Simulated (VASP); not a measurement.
Write the native input for VASP 6.6.1 that does the following.

* Task: single point
* Functional: PBE
* Potentials or basis: VASP PAW PBE potentials, release 64 (Ta_pv)
* Cutoff: 500 eV
* k mesh: 13 × 13 × 15
* Occupations: gaussian, width 0.1 eV
* Spin: no spin polarisation
* Dipole correction: no
* Further INCAR settings: ALGO = Normal; EDIFF = 1e-06; NBANDS = 12; ISYM = 0

The structure of Ta lies in POSCAR:

```
Ta
1.0
    2.8741561407      0.0000000000      0.0000000000
   -0.9580520469      2.7097803963      0.0000000000
    0.9580520469      1.3548901982      2.3467386619
Ta
1
Direct
    0.0000000000      0.0000000000      0.0000000000
```

These files were run (other wordings do the same):

INCAR

```
SYSTEM = Ta
ALGO     = Normal         ! electronic algorithm
EDIFF    = 1E-6           ! SCF threshold, eV
ENCUT    = 500            ! plane-wave cutoff, eV
GGA      = PE             ! functional
GGA_COMPAT= .False.      
ISIF     = 2              ! what is computed and relaxed
ISMEAR   = 0              ! smearing method
ISYM     = 0            
LASPH    = .True.         ! aspherical terms in the spheres
LCHARG   = .False.        ! write CHGCAR
LREAL    = .False.        ! projectors in reciprocal space
LWAVE    = .False.        ! write WAVECAR
NBANDS   = 12             ! bands
NELM     = 120            ! most SCF steps
PREC     = Accurate       ! precision mode
SIGMA    = 0.1            ! smearing width, eV
```

KPOINTS

```
k-points
0
Gamma
  13 13 15
  0 0 0
```

Potentials or basis: VASP PAW PBE potentials, release 64 (Ta_pv).

Run with:

```sh
$ cat potpaw_PBE.64/Ta_pv/POTCAR > POTCAR
$ mpirun -np 1 vasp_std > vasp.out
```

Results of the run:

The pressure is 0.4 GPa. The band gap on the k mesh is zero (an odd number of electrons rules out a gap without spin polarisation).

Caveat: spin-orbit coupling is left out, which moves the levels of the heavy elements.

Wall time 2.1 min on 1 thread of Intel Xeon 8481C, on a shared host, peak memory 0.36 GiB.
